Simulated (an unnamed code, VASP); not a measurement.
# Two plane-wave programs on Be2Pd

```
CELL_PARAMETERS angstrom
4.59611 0.00000 0.00000
0.00000 4.59611 0.00000
0.00000 0.00000 2.96036
ATOMIC_POSITIONS crystal
Be 0.30600 0.30600 0.00000
Be 0.19400 0.80600 0.50000
Be 0.69400 0.69400 0.00000
Be 0.80600 0.19400 0.50000
Pd 0.00000 0.00000 0.00000
Pd 0.50000 0.50000 0.50000
```

Alike in both runs: task relaxation of cell and atoms; functional PBE; k mesh 4 × 4 × 6; occupations gaussian, width 0.1 eV; no spin polarisation.

|  | VASP | unnamed code |
| --- | --- | --- |
| version | VASP 6.6.1 | unnamed code |
| potentials or method | VASP PAW PBE potentials, release 64 (Be, Pd) | scalar-relativistic, plane waves, PAW |
| plane-wave cutoff (eV) | 600 | 420 |
| valence electrons in the cell | 28 | 44 |

```tsv
	VASP	unnamed code	unnamed code less VASP
gap on the k mesh at the Fermi level, each at its own relaxed structure (eV)	none	none	-
relaxed volume (Å³/atom)	15.14	15.08	-0.056
relaxed length of the cell vector where the two differ most in proportion (Å)	3.385	3.408	+0.0232
```

A gap of «none» marks a metal or a gap that the smearing closes. VASP's potentials hold 28 valence electrons a cell and the unnamed code's 44, so a difference there can come from the potentials and not from the codes.

Noted on VASP's run: the volume moved by over 15 %; too few bands were computed for a metal, which touches its energy and stress.

Cost of the runs:

- unnamed code: 12 s of wall time on 1 thread of an Intel Xeon 6975P-C (Granite Rapids), started by `dft run input.yaml --threads 1 --pin off --max-ram 2560MiB --backend cpu --events-out ev --progress --plain --runs-dir out`.

Each run was timed once on a host shared with other jobs, which can slow it. The unnamed code's time covers its whole relaxation, of 8 steps. The unnamed code was a development build.
